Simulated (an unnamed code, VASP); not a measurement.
**One calculation of P, two programs**

The input INCAR:

```
SYSTEM = P
ALGO = Normal
EDIFF = 1E-6
ENCUT = 520
GGA = PS
ISIF = 2
ISMEAR = 0
IVDW = 12
LASPH = .True.
LCHARG = .False.
LREAL = .False.
LWAVE = .False.
NBANDS = 8
NELM = 100
PREC = Accurate
SIGMA = 0.15
```

File KPOINTS:

```
k-points
0
Gamma
  12 12 12
  0 0 0
```

File POSCAR:

```
P
1.0
    4.1447177117      0.0000000000      0.0000000000
    0.0000000000      4.1447177117      0.0000000000
    0.0000000000      0.0000000000      4.4436700000
P
1
Direct
    0.0000000000      0.0000000000      0.0000000000
```

Input for the unnamed code:

```yaml
crystal:
  lattice:
    - [4.1447177117, 0.0, 0.0]
    - [0.0, 4.1447177117, 0.0]
    - [0.0, 0.0, 4.44367]
  atoms:
    - { symbol: P, position: [0.0, 0.0, 0.0] }
basis:
  ecutwfc: 420
kpoints:
  mp_grid: { grid: [12, 12, 12] }
hamiltonian:
  xc: pbesol
  dispersion: d3bj
scf:
  occupations: { method: gaussian, width: 0.15 }
output:
  forces: true
  stress: true
  eigenvalues: true
```

Change from the starting cell: strain -0.030 along x and y, +0.015 along z, atoms carried along.

Alike in both runs: task single point; functional PBEsol; dispersion D3(BJ); k mesh 12 × 12 × 12; occupations gaussian, width 0.15 eV; no spin polarisation.

|  | VASP | unnamed code |
| --- | --- | --- |
| version | VASP 6.6.1 | unnamed code |
| potentials or method | VASP PAW PBE potentials, release 64 (P) | scalar-relativistic, plane waves, PAW |
| plane-wave cutoff (eV) | 520 | 420 |
| valence electrons in the cell | 5 | 5 |

|  | VASP | unnamed code | unnamed code less VASP |
| --- | --- | --- | --- |
| gap on the k mesh at the Fermi level (eV) | none | none | - |
| pressure (GPa) | -4.5 | -4.5 | +0.01 |
| traceless stress, the component that is largest in VASP (GPa) | 0.85 | 0.85 | 0.000 |

VASP's potentials were made for PBE, not for PBEsol. A gap of «none» marks a metal or a gap that the smearing closes.

How long it took:

- unnamed code: 5 s of wall time on 1 thread of an Arm Neoverse V2, started by `dft run input.yaml --threads 1 --pin off --max-ram 2560MiB --backend cpu --events-out ev --progress --plain --runs-dir out`.

Each time is that of a single run on a host shared with other jobs, which can slow it. A time includes anything else that the run computed. The unnamed code was a development build.
